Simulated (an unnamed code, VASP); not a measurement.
# One calculation of WC, two programs

File INCAR:

```
PREC = Accurate
ENCUT = 520
EDIFF = 1E-6
ISMEAR = 0
SIGMA = 0.1
LREAL = False
LASPH = True
NELM = 60
ALGO = Normal
ISIF = 2
LWAVE = False
LCHARG = False
NBANDS = 16
```

KPOINTS

```
regular mesh
0
Gamma
  9 9 6
```

File POSCAR:

```
WC
1.0
    2.8820700000      0.0000000000      0.0000000000
   -1.4410350000      2.4959458400      0.0000000000
    0.0000000000      0.0000000000      2.8238700000
W C
1 1
Direct
    0.0000000000      0.0000000000      0.0000000000
    0.6666666700      0.3333333300      0.5000000000
```

Input for the unnamed code:

```yaml
crystal:
  lattice:
    - [2.88207, 0.0, 0.0]
    - [-1.441035, 2.49594584, 0.0]
    - [0.0, 0.0, 2.82387]
  atoms:
    - { symbol: W, position: [0.0, 0.0, 0.0] }
    - { symbol: C, position: [0.66666667, 0.33333333, 0.5] }
basis:
  ecutwfc: 420
kpoints:
  mp_grid: { grid: [9, 9, 6] }
hamiltonian:
  xc: lda
  pseudopotentials: { kind: paw, paw: { folder: soft_1 } }
scf:
  occupations: { method: gaussian, width: 0.1 }
output:
  forces: true
  stress: true
  eigenvalues: true
```

Alike in both runs: task single point; functional LDA; k mesh 9 × 9 × 6; occupations gaussian, width 0.1 eV; no spin polarisation.

|  | VASP | unnamed code |
| --- | --- | --- |
| version | VASP 6.6.1 | unnamed code |
| potentials or method | VASP PAW LDA potentials, release 64 (W_sv, C) | scalar-relativistic, plane waves, PAW |
| plane-wave cutoff (eV) | 520 | 420 |
| valence electrons in the cell | 18 | 18 |

```tsv
	VASP	unnamed code	unnamed code less VASP
gap on the k mesh at the Fermi level (eV)	none	none	-
pressure (GPa)	1.4	-1.1	-2.51
traceless stress, the component that is largest in VASP (GPa)	-3.57	-3.79	-0.222
```

The unnamed code warns that its potentials were made for another functional, while VASP's fit it. LDA's correlation is that of Perdew and Zunger in VASP and of Perdew and Wang (1992) in the unnamed code. A gap of «none» marks a metal or a gap that the smearing closes.

The k mesh is coarse, so the values compare programs but aren't converged. Spin-orbit coupling is off throughout.

Cost of the runs:

- unnamed code: 0.51 s of wall time on 4 threads of an Intel Xeon Platinum 8559C (Emerald Rapids), started by `dft run input.yaml --threads 4 --pin off --max-ram 10240MiB --backend cpu --events-out ev --progress --plain --runs-dir out`.

Each time is that of a single run on a shared host, so it is rough. A run may also have computed things that aren't shown. The unnamed code was a development build. These times show the scale of the cost.
